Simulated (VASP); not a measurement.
HgTe, 6 atoms in the cell. The structure is trigonal, space group P3_221 (No. 154). Conventional cell: a = 4.663 Å, b = 4.663 Å, c = 10.408 Å, α = 90.00°, β = 90.00°, γ = 120.00°. Hg (site symmetry 2) has 6 Te at 2.72 to 3.68 Å within 3.7 Å. Te (site symmetry 2) has 6 Hg at 2.72 to 3.68 Å within 3.7 Å. 

```yaml
Program: VASP 6.6.1
Task: single point
Functional: LDA
Potentials_or_basis: VASP PAW LDA potentials, release 64 (Hg, Te)
Cutoff: 500 eV
k_mesh: 3 × 3 × 1
Occupations: gaussian, width 0.01 eV
Spin: no spin polarisation
Dipole_correction: no
Further_INCAR_settings: ALGO = Normal; EDIFF = 1e-06; NBANDS = 36
```

Potentials or basis: VASP PAW LDA potentials, release 64 (Hg, Te).

Run with:

```console
$ cat potpaw_LDA.64/Hg/POTCAR potpaw_LDA.64/Te/POTCAR > POTCAR
$ mpirun -np 1 vasp_std > vasp.out
```

Hardware: 1 thread of Intel Xeon 8481C (shared host).

Task: How long does it take, and how much memory?

Result: It took 17 s on 1 thread of Intel Xeon 8481C, on a shared host, peak memory 0.24 GiB. Counts: scf iterations 15, k points 3.
